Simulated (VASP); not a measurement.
# GaSb3 (C2/m) in VASP: single point with PBE

Aim: the single point of GaSb3 with PBE.

All numbers are computed with VASP 6.6.1; they aren't measurements. Logs are shortened: lines on timing, memory, paths and dates and some standing lists are left out, and cuts for length are marked.

**1. The cell of the first run**

The structure is monoclinic, space group C2/m (No. 12). Conventional cell: a = 5.558 Å, b = 4.134 Å, c = 8.987 Å, α = 90.00°, β = 91.19°, γ = 90.00°. Within 3.9 Å of Ga (site symmetry 2/m) lie 8 Sb at 2.93 to 3.61 Å and 4 Ga at 3.46 Å. Sb (site symmetry m) has 4 Ga at 2.93 to 3.61 Å and 8 Sb at 3.19 to 3.75 Å within 3.9 Å. Within 4.2 Å of Sb (site symmetry 2/m) lie 14 Sb at 3.19 to 4.13 Å.

The cell was generated, and may not be a known phase.

**2. Single point, PBE**

Contents of INCAR:

```
ALGO = Normal
EDIFF = 1E-6
ENCUT = 500
GGA = PE
GGA_COMPAT = False
ISIF = 2
ISMEAR = 0
LASPH = True
LCHARG = False
LREAL = False
LWAVE = False
NBANDS = 22
NELM = 120
PREC = Accurate
SIGMA = 0.2
```

Contents of KPOINTS:

```
k-points
0
Gamma
  6 6 2
```

Contents of POSCAR:

```
GaSb3
1.0
    2.7563451824     -2.0669077049      0.3522997516
    2.7563451824      2.0669077049      0.3522997516
   -1.3249979040      0.0000000000      8.8892646991
Ga Sb
1 3
Direct
    0.0000000000      0.0000000000      0.0000000000
    0.5240381541      0.5240381541      0.7700534000
    0.0000000000      0.0000000000      0.5000000000
    0.4759618459      0.4759618459      0.2299466000
```

Potentials or basis: VASP PAW PBE potentials, release 64 (Ga_d, Sb).

The run is started by

```console
$ cat potpaw_PBE.64/Ga_d/POTCAR potpaw_PBE.64/Sb/POTCAR > POTCAR
$ mpirun -np 1 vasp_std > vasp.out
```

OUTCAR:

```text
EDIFF = 1E-6
   ENCUT = 500
   GGA = PE
   ISIF = 2
   ISMEAR = 0
   LASPH = True
   LREAL = False
   NELM = 120
   PREC = Accurate

 ion  position               nearest neighbor table
   1  0.000  0.000  0.000-   2 2.93   2 2.93   4 2.93   4 2.93   2 3.32   4 3.32
   2  0.524  0.524  0.770-   1 2.93   1 2.93   3 3.19   3 3.19   1 3.32   3 3.63   3 3.75
   3  0.000  0.000  0.500-   2 3.19   2 3.19   4 3.19   4 3.19   2 3.63   4 3.63   2 3.75   4 3.75

   4  0.476  0.476  0.230-   1 2.93   1 2.93   3 3.19   3 3.19   1 3.32   3 3.63   3 3.75

  LATTYP: Found a base centered monoclinic cell.
 ALAT       =     5.5575368211
 B/A-ratio  =     0.7438215063
 C/A-ratio  =     1.6171681666
 COS(beta)  =    -0.0208402223

  Lattice vectors:

 A1 = (   2.7563451824,  -2.0669077049,   0.3522997516)
 A2 = (   2.7563451824,   2.0669077049,   0.3522997516)
 A3 = (  -1.3249979040,   0.0000000000,   8.8892646991)

Analysis of symmetry for initial positions (statically):
=====================================================================
 Subroutine PRICEL returns:
 Original cell was already a primitive cell.

 Routine SETGRP: Setting up the symmetry group for a
 base centered monoclinic supercell.

 Subroutine GETGRP returns: Found  4 space group operations
 (whereof  4 operations were pure point group operations)
 out of a pool of  4 trial point group operations.

The static configuration has the point symmetry C_2h.

Analysis of symmetry for dynamics (positions and initial velocities):
=====================================================================
 Subroutine PRICEL returns:
 Original cell was already a primitive cell.

 Routine SETGRP: Setting up the symmetry group for a
 base centered monoclinic supercell.

 Subroutine GETGRP returns: Found  4 space group operations
 (whereof  4 operations were pure point group operations)
 out of a pool of  4 trial point group operations.

The dynamic configuration has the point symmetry C_2h.

 Subroutine INISYM returns: Found  4 space group operations
 (whereof  4 operations are pure point group operations),
 and found     1 'primitive' translations

----------------------------------------------------------------------------------------

                                     Primitive cell

  volume of cell :     103.2159

  direct lattice vectors                    reciprocal lattice vectors
     2.756345182 -2.066907705  0.352299752     0.178008314 -0.241907270  0.026533201
     2.756345182  2.066907705  0.352299752     0.178008314  0.241907270  0.026533201
    -1.324997904  0.000000000  8.889264699    -0.014109668  0.000000000  0.110392114

  length of vectors
     3.463186588  3.463186588  8.987471632     0.301513015  0.301513015  0.111290168

  position of ions in fractional coordinates (direct lattice)
     0.000000000  0.000000000  0.000000000
     0.524038154  0.524038154  0.770053400
     0.000000000  0.000000000  0.500000000
     0.475961846  0.475961846  0.229946600

  ion indices of the primitive-cell ions
   primitive index   ion index
                 1           1
                 2           2
                 3           3
                 4           4

----------------------------------------------------------------------------------------

 KPOINTS: k-points

Automatic generation of k-mesh.
 Grid dimensions read from file:
 generate k-points for:    6    6    2

 Generating k-lattice:

  Cartesian coordinates                     Fractional coordinates (reciprocal lattice)
     0.029668052 -0.040317878  0.004422200     0.166666667  0.000000000  0.000000000
     0.029668052  0.040317878  0.004422200     0.000000000  0.166666667  0.000000000
    -0.007054834  0.000000000  0.055196057     0.000000000  0.000000000  0.500000000

  Length of vectors
     0.050252169  0.050252169  0.055645084

  Shift w.r.t. Gamma in fractional coordinates (k-lattice)
     0.000000000  0.000000000  0.000000000

 Subroutine IBZKPT returns following result:
 ===========================================

 Found     26 irreducible k-points:

 Following reciprocal coordinates:
            Coordinates               Weight
  0.000000  0.000000  0.000000      1.000000
  0.166667 -0.000000 -0.000000      4.000000
  0.333333 -0.000000 -0.000000      4.000000
  0.500000 -0.000000 -0.000000      2.000000
  0.166667  0.166667 -0.000000      2.000000
  0.333333  0.166667 -0.000000      4.000000
[... 16 lines left out ...]
  0.333333  0.333333  0.500000      2.000000
  0.500000  0.333333  0.500000      4.000000
 [... further k-points ...]
   k-points           NKPTS =     26   k-points in BZ     NKDIM =     26   number of bands    NBANDS=     22
   number of dos      NEDOS =    301   number of ions     NIONS =      4
   total plane-waves  NPLWV =  54880
   dimension x,y,z NGX =    28 NGY =   28 NGZ =   70
   dimension x,y,z NGXF=    56 NGYF=   56 NGZF=  140
   ions per type =               1   3
   NGX,Y,Z   is equivalent  to a cutoff of  13.44, 13.44, 12.95 a.u.
   NGXF,Y,Z  is equivalent  to a cutoff of  26.88, 26.88, 25.90 a.u.
 SYSTEM =  unknown system
   PREC   = accura    normal or accurate (medium, high low for compatibility)
   ISTART =      0    job   : 0-new  1-cont  2-samecut
   ICHARG =      2    charge: 1-file 2-atom 10-const
   ISPIN  =      1    spin polarized calculation?
   LNONCOLLINEAR =      F non collinear calculations
   LSORBIT =      F    spin-orbit coupling
   LASPH  =      T    aspherical Exc in radial PAW
   ENCUT  =  500.0 eV  36.75 Ry    6.06 a.u.   6.31  6.31 16.39*2*pi/ulx,y,z
   NELM   =    120;   NELMIN=  2; NELMDL= -5     # of ELM steps
   EDIFF  = 0.1E-05   stopping-criterion for ELM
   LREAL  =      F    real-space projection
   EDIFFG = 0.1E-04   stopping-criterion for IOM
   NSW    =      0    number of steps for IOM
   IBRION =     -1    ionic relax: 0-MD 1-quasi-New 2-CG
   NFREE  =      0    steps in history (QN), initial steepest desc. (CG)
   ISIF   =      2    stress and relaxation
   ISYM   =      2    0-nonsym 1-usesym 2-fastsym
   POTIM  = 0.5000    time-step for ionic-motion
   TEBEG  =    0.0;   TEEND  =   0.0 temperature during run
   PSTRESS=    0.0 pullay stress
   NELECT =      28.0000    total number of electrons
   NUPDOWN=      -1.0000    fix difference up-down
   EMIN   =  10.00;   EMAX   =-10.00  energy-range for DOS
   EFERMI =   0.00;   METHOD = LEGACY
   ISMEAR =     0;   SIGMA  =   0.20  broadening in eV -4-tet -1-fermi 0-gaus
   EFERMI_NEDOS =   21; number of points for ismear=-14 and -15
   IALGO  =     38    algorithm
   IMIX   =      4    mixing-type and parameters
     AMIX     =   0.40;   BMIX     =  1.00
     AMIX_MAG =   1.60;   BMIX_MAG =  1.00
  volume/ion in A,a.u.               =      25.80       174.13
  Fermi-wavevector in a.u.,A,eV,Ry     =   1.059771  2.002676 15.280897  1.123114
  Thomas-Fermi vector in A             =   2.195128
   LORBIT       =      0    0 simple, 1 ext, 2 COOP (PROOUT), +10 PAW based schemes
   GGA     = PE    functional components
   LHFCALC =     F    Hartree Fock is set to
   AEXX    =    0.0000 exact exchange contribution
   IVDW    =     0    specifies the selected vdW correction
   LEPSILON=     F    determine dielectric tensor
   LRPA    =     F    only Hartree local field effects (RPA)
 non-spin polarized calculation
 Gauss-broadening in eV      SIGMA  =   0.20
  energy-cutoff  :      500.00
  volume of cell :      103.22
 maximum number of plane-waves:      2641
 NGX is ok and might be reduce to    28
   NGX = 13   NGY = 13   NGZ = 33

 number of electron      28.0000003 magnetization

 Free energy of the ion-electron system (eV)
  ---------------------------------------------------
  ext. energy  EPLUGINS =         0.00000000
  ---------------------------------------------------
  free energy    TOTEN  =       -14.65965844 eV

  energy without entropy =      -14.62079494  energy(sigma->0) =      -14.64022669

 E-fermi :   7.4619     XC(G=0): -10.2018

 val. band max:        7.4608630909   @ k =  -0.3333   0.3333   0.0000
 cond. band min:       7.4824145526   @ k =   0.3333   0.1667   0.5000
 fundamental gap:      0.0215514617
 Fermi energy:         7.4619004564

 k-point     1 :       0.0000    0.0000    0.0000
  band No.  band energies     occupation
      1      -7.3975      2.00000
      2      -7.3928      2.00000
      3      -7.3481      2.00000
      4      -7.3461      2.00000
      5      -7.3254      2.00000
      6      -4.9492      2.00000
[... 14 lines left out ...]
     21      13.6547      0.00000
     22      14.0800      0.00000

 k-point     2 :       0.1667   -0.0000   -0.0000
  band No.  band energies     occupation
      1      -7.3968      2.00000
      2      -7.3801      2.00000
      3      -7.3614      2.00000
      4      -7.3480      2.00000
      5      -7.3239      2.00000
      6      -4.5833      2.00000
[... 14 lines left out ...]
     21      13.4426      0.00000
     22      13.6229      0.00000

 k-point     3 :       0.3333   -0.0000   -0.0000
  band No.  band energies     occupation
      1      -7.4027      2.00000
      2      -7.3880      2.00000
      3      -7.3520      2.00000
      4      -7.3471      2.00000
      5      -7.3200      2.00000
      6      -3.5139      2.00000
[... 14 lines left out ...]
     21      14.0390      0.00000
     22      14.1273      0.00000

 k-point     4 :       0.5000   -0.0000   -0.0000
  band No.  band energies     occupation
      1      -7.4082      2.00000
      2      -7.3984      2.00000
      3      -7.3505      2.00000
      4      -7.3355      2.00000
      5      -7.3165      2.00000
      6      -2.0680      2.00000
[... 14 lines left out ...]
     21      13.8718      0.00000
     22      14.5060      0.00000

 k-point     5 :       0.1667    0.1667   -0.0000
  band No.  band energies     occupation
      1      -7.3899      2.00000
      2      -7.3746      2.00000
      3      -7.3599      2.00000
      4      -7.3507      2.00000
      5      -7.3316      2.00000
      6      -4.4341      2.00000
[... 14 lines left out ...]
     21      13.5482      0.00000
     22      14.3360      0.00000

 k-point     6 :       0.3333    0.1667   -0.0000
  band No.  band energies     occupation
      1      -7.3958      2.00000
      2      -7.3786      2.00000
      3      -7.3543      2.00000
      4      -7.3473      2.00000
      5      -7.3284      2.00000
      6      -3.5807      2.00000
[... 14 lines left out ...]
     21      12.0996      0.00000
     22      14.2322      0.00000

 k-point     7 :       0.5000    0.1667   -0.0000
  band No.  band energies     occupation
      1      -7.4003      2.00000
      2      -7.3909      2.00000
      3      -7.3576      2.00000
      4      -7.3371      2.00000
      5      -7.3190      2.00000
      6      -2.1835      2.00000
[... 324 lines left out ...]
      6      -1.9683      2.00000
[... 14 lines left out ...]
     21      12.9223      0.00000
     22      14.2633      0.00000

 k-point    21 :      -0.3333    0.1667    0.5000
  band No.  band energies     occupation
      1      -7.3943      2.00000
      2      -7.3868      2.00000
      3      -7.3610      2.00000
      4      -7.3492      2.00000
      5      -7.3178      2.00000
      6      -2.5144      2.00000
[... 14 lines left out ...]
     21      13.3986      0.00000
     22      15.5021      0.00000

 k-point    22 :      -0.1667    0.1667    0.5000
  band No.  band energies     occupation
      1      -7.3841      2.00000
      2      -7.3815      2.00000
      3      -7.3720      2.00000
      4      -7.3567      2.00000
      5      -7.3176      2.00000
      6      -3.7662      2.00000
[... 14 lines left out ...]
     21      14.9254      0.00000
     22      16.2108      0.00000

 k-point    23 :       0.3333    0.3333    0.5000
  band No.  band energies     occupation
      1      -7.4016      2.00000
      2      -7.3780      2.00000
      3      -7.3607      2.00000
      4      -7.3300      2.00000
      5      -7.3274      2.00000
      6      -2.7665      2.00000
[... 14 lines left out ...]
     21      10.8225      0.00000
     22      12.1945      0.00000

 k-point    24 :       0.5000    0.3333    0.5000
  band No.  band energies     occupation
      1      -7.4041      2.00000
      2      -7.3833      2.00000
      3      -7.3673      2.00000
      4      -7.3269      2.00000
      5      -7.3149      2.00000
      6      -1.7084      2.00000
[... 14 lines left out ...]
     21      12.3637      0.00000
     22      12.9981      0.00000

 [... further k-points ...]

------------------------ aborting loop because EDIFF is reached ----------------------------------------

  FORCE on cell =-STRESS in cart. coord.  units (eV):
  Direction    XX          YY          ZZ          XY          YZ          ZX
  --------------------------------------------------------------------------------------
  -------------------------------------------------------------------------------------
  Total       -0.0122567      0.0184992     -0.1258600      0.0000000      0.0000000      0.0860189
  in kB       -0.1902564      0.2871555     -1.9536716      0.0000000      0.0000000      1.3352361
  external PRESSURE =      -0.6189242 kB  Pullay stress =       0.0000000 kB

 VOLUME and BASIS-vectors are now :
 -----------------------------------------------------------------------------
  energy-cutoff  :      500.00
  volume of cell :      103.22
      direct lattice vectors                 reciprocal lattice vectors
     2.756345182 -2.066907705  0.352299752     0.178008314 -0.241907270  0.026533201
     2.756345182  2.066907705  0.352299752     0.178008314  0.241907270  0.026533201
    -1.324997904  0.000000000  8.889264699    -0.014109668  0.000000000  0.110392114

 POSITION                                       TOTAL-FORCE (eV/Angst)
 -----------------------------------------------------------------------------------
      0.00000      0.00000      0.00000        -0.000000      0.000000      0.000000
      1.86854      0.00000      7.21445        -0.005128      0.000000     -0.054378
     -0.66250      0.00000      4.44463        -0.000000     -0.000000      0.000000
      2.31915      0.00000      2.37942         0.005128      0.000000      0.054378
 -----------------------------------------------------------------------------------
    total drift:                               -0.000000      0.000000     -0.000000

  FREE ENERGIE OF THE ION-ELECTRON SYSTEM (eV)
  ---------------------------------------------------
  free  energy   TOTEN  =       -14.6596584422 eV

  energy  without entropy=      -14.6207949425  energy(sigma->0) =      -14.64022669
```

It took 48 s on 1 thread of Intel Xeon (Emerald Rapids), shared host; peak memory 0.24 GiB.

What came out:

- Free energy: -14.6597 eV
- Pressure: -0.1 GPa
- Largest force: 0.055 eV/Å
- Band gap on the k mesh: zero (bands 14 and 15 overlap by 4.69 eV)

Forces in eV/Å, atoms in the order of the input:
```
Ga   0.000  0.000  0.000
Sb  -0.005  0.000 -0.054
Sb   0.000  0.000  0.000
Sb   0.005  0.000  0.054
```

Stress tensor (GPa, compression positive):
```
-0.02  0.00  0.13
 0.00  0.03  0.00
 0.13  0.00 -0.20
```

Levels at points of the mesh, in eV from the Fermi level:
| k point | band 11 | band 12 | band 13 | band 14 | band 15 | band 16 | band 17 | band 18 |
| --- | --- | --- | --- | --- | --- | --- | --- | --- |
| (0.00, 0.00, 0.00) | 0.09 | 1.84 | 2.19 | 2.56 | 2.70 | 2.80 | 3.27 | 3.77 |
| (0.50, 0.00, 0.00) | -5.13 | -0.85 | -0.83 | -0.53 | -0.19 | 1.82 | 2.05 | 2.16 |
| (0.50, 0.50, 0.00) | -3.17 | -3.03 | -3.02 | -1.28 | -1.07 | -0.60 | 0.19 | 0.47 |
| (0.00, 0.00, 0.50) | -0.67 | 0.45 | 0.82 | 2.38 | 2.76 | 3.81 | 4.10 | 4.90 |
| (0.50, 0.00, 0.50) | -3.92 | -3.24 | -3.12 | 1.16 | 1.36 | 1.69 | 3.18 | 3.18 |
| (0.50, 0.50, 0.50) | -3.79 | -2.66 | -2.30 | -1.85 | -1.02 | -0.65 | 0.42 | 0.69 |

Caveat: spin-orbit coupling is left out, which moves the levels of the heavy elements.

The gap in the log of VASP goes by the Fermi energy; the results here count the filled bands.